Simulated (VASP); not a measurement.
# TiS2 (P-3m1) in VASP: single point with HSE06

Aim: the single point of TiS2 with HSE06.

Everything below comes from runs of VASP 6.6.1. Logs are shortened: lines on timing, memory, paths and dates and some standing lists are left out, and cuts for length are marked.

### 1 The cell of the first run

The structure is trigonal, space group P-3m1 (No. 164). The conventional cell has a = 3.411 Å, b = 3.411 Å, c = 5.739 Å, α = 90.00°, β = 90.00°, γ = 120.00°. Within 3.2 Å of Ti (site symmetry -3m) lie 6 S at 2.42 Å. Within 3.2 Å of S (site symmetry 3m) lie 3 Ti at 2.42 Å.

### 2 Single point, HSE06

POSCAR

```
TiS2
1.0
    3.4106015401      0.0000000000      0.0000000000
   -1.7053007700      2.9536675759      0.0000000000
    0.0000000000      0.0000000000      5.7387202278
Ti S
1 2
Direct
    0.0000000000      0.0000000000      0.0000000000
    0.3333333333      0.6666666667      0.2449123195
    0.6666666667      0.3333333333      0.7550876805
```

INCAR.step1

```
  PREC = Accurate
  ENCUT = 400
  EDIFF = 1E-5
  ISMEAR = -1
  SIGMA = 0.02
  LREAL = False
  LASPH = True
  NELM = 120
  ALGO = Normal
  ISIF = 2
  LWAVE = True
  LCHARG = False
  NBANDS = 19
  GGA = PE
  GGA_COMPAT = False
```

INCAR.step2

```
  PREC = Accurate
  ENCUT = 400
  EDIFF = 1E-6
  ISMEAR = -1
  SIGMA = 0.02
  LREAL = False
  LASPH = True
  NELM = 120
  ALGO = Normal
  ISIF = 2
  LWAVE = False
  LCHARG = False
  GGA = PE
  LHFCALC = True
  HFSCREEN = 0.2079
  PRECFOCK = Normal
  NBANDS = 19
  ISTART = 1
  GGA_COMPAT = False
```

KPOINTS

```
Automatic mesh
0
Gamma
  6 6 4
```

Potentials or basis: VASP PAW PBE potentials, release 64 (Ti_sv, S).

The run is started by

```console
$ cat potpaw_PBE.64/Ti_sv/POTCAR potpaw_PBE.64/S/POTCAR > POTCAR
$ cp INCAR.step1 INCAR
$ mpirun -np 1 vasp_std > vasp.out
$ cp INCAR.step2 INCAR
$ mpirun -np 1 vasp_std > vasp.out
```

OUTCAR:

```text
PREC = Accurate
   ENCUT = 400
   EDIFF = 1E-6
   ISMEAR = -1
   LREAL = False
   LASPH = True
   NELM = 120
   ISIF = 2
   GGA = PE
   LHFCALC = True
   HFSCREEN = 0.2079
   PRECFOCK = Normal
   ISTART = 1

 ion  position               nearest neighbor table
   1  0.000  0.000  0.000-   2 2.42   3 2.42   2 2.42   3 2.42   3 2.42   2 2.42
   2  0.333  0.667  0.245-   1 2.42   1 2.42   1 2.42
   3  0.667  0.333  0.755-   1 2.42   1 2.42   1 2.42

  LATTYP: Found a hexagonal cell.
 ALAT       =     3.4106015401
 C/A-ratio  =     1.6826123370

  Lattice vectors:

 A1 = (   3.4106015401,   0.0000000000,   0.0000000000)
 A2 = (  -1.7053007700,   2.9536675759,   0.0000000000)
 A3 = (   0.0000000000,   0.0000000000,   5.7387202278)

Analysis of symmetry for initial positions (statically):
=====================================================================
 Subroutine PRICEL returns:
 Original cell was already a primitive cell.

 Routine SETGRP: Setting up the symmetry group for a
 hexagonal supercell.

 Subroutine GETGRP returns: Found 12 space group operations
 (whereof 12 operations were pure point group operations)
 out of a pool of 24 trial point group operations.

The static configuration has the point symmetry D_3d.

Analysis of symmetry for dynamics (positions and initial velocities):
=====================================================================
 Subroutine PRICEL returns:
 Original cell was already a primitive cell.

 Routine SETGRP: Setting up the symmetry group for a
 hexagonal supercell.

 Subroutine GETGRP returns: Found 12 space group operations
 (whereof 12 operations were pure point group operations)
 out of a pool of 24 trial point group operations.

The dynamic configuration has the point symmetry D_3d.

 Subroutine INISYM returns: Found 12 space group operations
 (whereof 12 operations are pure point group operations),
 and found     1 'primitive' translations

----------------------------------------------------------------------------------------

                                     Primitive cell

  volume of cell :      57.8106

  direct lattice vectors                    reciprocal lattice vectors
     3.410601540  0.000000000  0.000000000     0.293203409  0.169281067  0.000000000
    -1.705300770  2.953667576  0.000000000     0.000000000  0.338562135  0.000000000
     0.000000000  0.000000000  5.738720228     0.000000000  0.000000000  0.174254879

  length of vectors
     3.410601540  3.410601540  5.738720228     0.338562135  0.338562135  0.174254879

  position of ions in fractional coordinates (direct lattice)
     0.000000000  0.000000000  0.000000000
     0.333333333  0.666666667  0.244912320
     0.666666667  0.333333333  0.755087680

  ion indices of the primitive-cell ions
   primitive index   ion index
                 1           1
                 2           2
                 3           3

----------------------------------------------------------------------------------------

 KPOINTS: Automatic mesh

Automatic generation of k-mesh.
 Grid dimensions read from file:
 generate k-points for:    6    6    4

 Generating k-lattice:

  Cartesian coordinates                     Fractional coordinates (reciprocal lattice)
     0.048867235  0.028213511  0.000000000     0.166666667 -0.000000000  0.000000000
     0.000000000  0.056427022  0.000000000     0.000000000  0.166666667  0.000000000
     0.000000000  0.000000000  0.043563720     0.000000000  0.000000000  0.250000000

  Length of vectors
     0.056427022  0.056427022  0.043563720

  Shift w.r.t. Gamma in fractional coordinates (k-lattice)
     0.000000000  0.000000000  0.000000000

 Subroutine IBZKPT returns following result:
 ===========================================

 Found     24 irreducible k-points:

 Following reciprocal coordinates:
            Coordinates               Weight
  0.000000  0.000000  0.000000      1.000000
  0.166667  0.000000  0.000000      6.000000
  0.333333  0.000000  0.000000      6.000000
  0.500000 -0.000000  0.000000      3.000000
  0.166667  0.166667  0.000000      6.000000
  0.333333  0.166667  0.000000     12.000000
[... 16 lines left out ...]
  0.333333  0.166667  0.500000     12.000000
  0.333333  0.333333  0.500000      2.000000
   k-points           NKPTS =     24   k-points in BZ     NKDIM =    144   number of bands    NBANDS=     19
   number of dos      NEDOS =    301   number of ions     NIONS =      3
   total plane-waves  NPLWV =  23040
   dimension x,y,z NGX =    24 NGY =   24 NGZ =   40
   dimension x,y,z NGXF=    48 NGYF=   48 NGZF=   80
   ions per type =               1   2
   NGX,Y,Z   is equivalent  to a cutoff of  11.70, 11.70, 11.59 a.u.
   NGXF,Y,Z  is equivalent  to a cutoff of  23.40, 23.40, 23.18 a.u.
 SYSTEM =  unknown system
   PREC   = accura    normal or accurate (medium, high low for compatibility)
   ISTART =      1    job   : 0-new  1-cont  2-samecut
   ICHARG =      0    charge: 1-file 2-atom 10-const
   ISPIN  =      1    spin polarized calculation?
   LNONCOLLINEAR =      F non collinear calculations
   LSORBIT =      F    spin-orbit coupling
   LASPH  =      T    aspherical Exc in radial PAW
   ENCUT  =  400.0 eV  29.40 Ry    5.42 a.u.   5.56  5.56  9.36*2*pi/ulx,y,z
   NELM   =    120;   NELMIN=  2; NELMDL=  0     # of ELM steps
   EDIFF  = 0.1E-05   stopping-criterion for ELM
   LREAL  =      F    real-space projection
   EDIFFG = 0.1E-04   stopping-criterion for IOM
   NSW    =      0    number of steps for IOM
   IBRION =     -1    ionic relax: 0-MD 1-quasi-New 2-CG
   NFREE  =      0    steps in history (QN), initial steepest desc. (CG)
   ISIF   =      2    stress and relaxation
   ISYM   =      3    0-nonsym 1-usesym 2-fastsym
   POTIM  = 0.5000    time-step for ionic-motion
   TEBEG  =    0.0;   TEEND  =   0.0 temperature during run
   PSTRESS=    0.0 pullay stress
   NELECT =      24.0000    total number of electrons
   NUPDOWN=      -1.0000    fix difference up-down
   EMIN   =  10.00;   EMAX   =-10.00  energy-range for DOS
   EFERMI =   0.00;   METHOD = LEGACY
   ISMEAR =    -1;   SIGMA  =   0.02  broadening in eV -4-tet -1-fermi 0-gaus
   EFERMI_NEDOS =   21; number of points for ismear=-14 and -15
   IALGO  =     38    algorithm
   IMIX   =      1    mixing-type and parameters
     AMIX     =   0.40;   BMIX     =  1.00
     AMIX_MAG =   1.60;   BMIX_MAG =  1.00
  volume/ion in A,a.u.               =      19.27       130.04
  Fermi-wavevector in a.u.,A,eV,Ry     =   1.221263  2.307853 20.292878  1.491484
  Thomas-Fermi vector in A             =   2.356452
   LORBIT       =      0    0 simple, 1 ext, 2 COOP (PROOUT), +10 PAW based schemes
   GGA     = PE    functional components
   LHFCALC =     T    Hartree Fock is set to
   PRECFOCK=normal    Normal, Fast or Accurate (Low or Medium for compatibility)
   ENCUT4O =  -1.0   cutoff for four orbital integrals eV
   NKREDX  =     1    reduce k-point grid by
   NKREDY  =     1    reduce k-point grid by
   NKREDZ  =     1    reduce k-point grid by
   AEXX    =    0.2500 exact exchange contribution
   HFSCREEN=    0.2079 screening length (either q_TF or 0.3 A-1)
   HFSCREENC=   0.2079 screening length for correlation (either q_TF or 0.3 A-1)
   ENCUTFOCK=  -1.0 apply spherical cutoff to Coloumb kernel
   IVDW    =     0    specifies the selected vdW correction
   LEPSILON=     F    determine dielectric tensor
   LRPA    =     F    only Hartree local field effects (RPA)
 non-spin polarized calculation
  energy-cutoff  :      400.00
  volume of cell :       57.81
 maximum number of plane-waves:      1074
 NGX is ok and might be reduce to    24

 number of electron      24.0000001 magnetization

 Free energy of the ion-electron system (eV)
  ---------------------------------------------------
  ext. energy  EPLUGINS =         0.00000000
  ---------------------------------------------------
  free energy    TOTEN  =       -24.20648438 eV

  energy without entropy =      -24.20648437  energy(sigma->0) =      -24.20648437

 E-fermi :   5.3197     XC(G=0):  -8.3140

 val. band max:        5.0231079369   @ k =   0.0000   0.0000   0.0000
 cond. band min:       5.6239183069   @ k =   0.5000  -0.0000   0.5000
 fundamental gap:      0.6008103700
 Fermi energy:         5.3197068003

 k-point     1 :       0.0000    0.0000    0.0000
  band No.  band energies     occupation
      1     -57.5969      2.00000
      2     -32.1826      2.00000
      3     -32.1137      2.00000
      4     -32.1137      2.00000
      5     -10.3483      2.00000
      6      -8.4766      2.00000
[... 11 lines left out ...]
     18      11.8761      0.00000
     19      12.8037      0.00000

 k-point     2 :       0.1667    0.0000    0.0000
  band No.  band energies     occupation
      1     -57.5937      2.00000
      2     -32.1760      2.00000
      3     -32.1516      2.00000
      4     -32.1226      2.00000
      5      -9.9937      2.00000
      6      -8.4099      2.00000
[... 11 lines left out ...]
     18      13.2791      0.00000
     19      14.0055      0.00000

 k-point     3 :       0.3333    0.0000    0.0000
  band No.  band energies     occupation
      1     -57.5867      2.00000
      2     -32.2269      2.00000
      3     -32.1626      2.00000
      4     -32.1402      2.00000
      5      -9.1319      2.00000
      6      -8.2965      2.00000
[... 11 lines left out ...]
     18      13.1165      0.00000
     19      13.8113      0.00000

 k-point     4 :       0.5000   -0.0000    0.0000
  band No.  band energies     occupation
      1     -57.5830      2.00000
      2     -32.2642      2.00000
      3     -32.1560      2.00000
      4     -32.1489      2.00000
      5      -8.4672      2.00000
      6      -8.3673      2.00000
[... 407 lines left out ...]
     18      14.2959      0.00000
     19      14.6374      0.00000

 k-point    23 :       0.3333    0.1667    0.5000
  band No.  band energies     occupation
      1     -57.5831      2.00000
      2     -32.2447      2.00000
      3     -32.1686      2.00000
      4     -32.1560      2.00000
      5      -8.5126      2.00000
      6      -8.3196      2.00000
[... 11 lines left out ...]
     18      12.7850      0.00000
     19      13.6578      0.00000

 k-point    24 :       0.3333    0.3333    0.5000
  band No.  band energies     occupation
      1     -57.5814      2.00000
      2     -32.2181      2.00000
      3     -32.2181      2.00000
      4     -32.1531      2.00000
      5      -8.2532      2.00000
      6      -8.2532      2.00000
[... 11 lines left out ...]
     18      13.7904      0.00000
     19      13.7904      0.00000

------------------------ aborting loop because EDIFF is reached ----------------------------------------

  FORCE on cell =-STRESS in cart. coord.  units (eV):
  Direction    XX          YY          ZZ          XY          YZ          ZX
  --------------------------------------------------------------------------------------
  -------------------------------------------------------------------------------------
  Total       -0.1946445     -0.1946445     -0.0229969     -0.0000000      0.0000000     -0.0000000
  in kB       -5.3944229     -5.3944229     -0.6373409     -0.0000000      0.0000000     -0.0000000
  external PRESSURE =      -3.8087289 kB  Pullay stress =       0.0000000 kB

 VOLUME and BASIS-vectors are now :
 -----------------------------------------------------------------------------
  energy-cutoff  :      400.00
  volume of cell :       57.81
      direct lattice vectors                 reciprocal lattice vectors
     3.410601540  0.000000000  0.000000000     0.293203409  0.169281067  0.000000000
    -1.705300770  2.953667576  0.000000000     0.000000000  0.338562135  0.000000000
     0.000000000  0.000000000  5.738720228     0.000000000  0.000000000  0.174254879

 POSITION                                       TOTAL-FORCE (eV/Angst)
 -----------------------------------------------------------------------------------
      0.00000      0.00000      0.00000        -0.000000      0.000000      0.000000
     -0.00000      1.96911      1.40548         0.000000     -0.000000     -0.235311
      1.70530      0.98456      4.33324        -0.000000      0.000000      0.235311
 -----------------------------------------------------------------------------------
    total drift:                                0.000000     -0.000000     -0.000002

  FREE ENERGIE OF THE ION-ELECTRON SYSTEM (eV)
  ---------------------------------------------------
  free  energy   TOTEN  =       -24.2064843751 eV

  energy  without entropy=      -24.2064843684  energy(sigma->0) =      -24.20648437
```

Run time: 38 min. Hardware: 1 thread of Intel Xeon 6975P-C (Granite Rapids), shared host; peak memory 0.27 GiB.

Results:

| Quantity | Value |
| --- | --- |
| Free energy | -24.2065 eV |
| Pressure | -0.4 GPa |
| Largest force | 0.235 eV/Å |
| Band gap on the k mesh | 0.60 eV (least direct gap 1.15 eV) |

Forces in eV/Å, atoms in the order of the input:
```
Ti   0.000  0.000  0.000
S    0.000  0.000 -0.235
S    0.000  0.000  0.235
```

Caveat: the PAW data sets were made with another functional, which shifts forces and pressure a little; this functional lacks dispersion, which binds layers or chains, so the pressure and a relaxed spacing across them are unreliable. A k mesh can miss the band edges.
